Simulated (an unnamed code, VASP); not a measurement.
**Si in VASP and in the unnamed code**

```
Si
1.0
     2.71547   -2.71547    0.00000
     2.71547    0.00000   -2.71547
     5.57528    5.57528    5.57528
Si
6
Direct
  0.66667 0.66667 0.52761
  0.00000 0.00000 0.20291
  0.33333 0.33333 0.85231
  0.66667 0.66667 0.77114
  0.00000 0.00000 0.44644
  0.33333 0.33333 0.12173
```

Alike in both runs: task single point; functional r2SCAN; k mesh 8 × 8 × 3; occupations gaussian, width 0.05 eV; no spin polarisation.

|  | VASP | unnamed code |
| --- | --- | --- |
| version | VASP 6.6.1 | unnamed code |
| potentials or method | VASP PAW PBE potentials, release 64 (Si) | scalar-relativistic, plane waves, PAW |
| plane-wave cutoff (eV) | 520 | 500 |
| valence electrons in the cell | 24 | 24 |

VASP gave:

- gap on the k mesh at the Fermi level (eV): 0.81
- least direct gap on the mesh (eV): 1.91
- pressure (GPa): -1.3
- traceless stress, the component that is largest in VASP (GPa): -1.64
- rms of the force components (eV/Å): 0.406

Problem. Estimate the unnamed code's values.

Solution. gap on the k mesh at the Fermi level (eV): 0.79; least direct gap on the mesh (eV): 1.90; pressure (GPa): -1.1; traceless stress, the component that is largest in VASP (GPa): -1.64; rms of the force components (eV/Å): 0.409.

VASP's potentials were made for PBE, not for r2SCAN. Atom by atom the forces differ by 0.003 eV/Å (rms over components).

How long it took:

|  | VASP | unnamed code |
| --- | --- | --- |
| wall time | not given | 7 s |
| run on | 1 core | 2 threads |
| processor | Intel Xeon 8259CL | Arm Neoverse V1 |
| launch command | `mpirun -np 1 vasp_std > vasp.out` | `dft run input.yaml --threads 2 --pin off --max-ram 5120MiB --backend cpu --events-out ev --progress --plain --runs-dir out` |

Each run was timed once on a host shared with other jobs, which can slow it. A time includes anything else that the run computed. The unnamed code was a development build. These times show the scale of the cost.
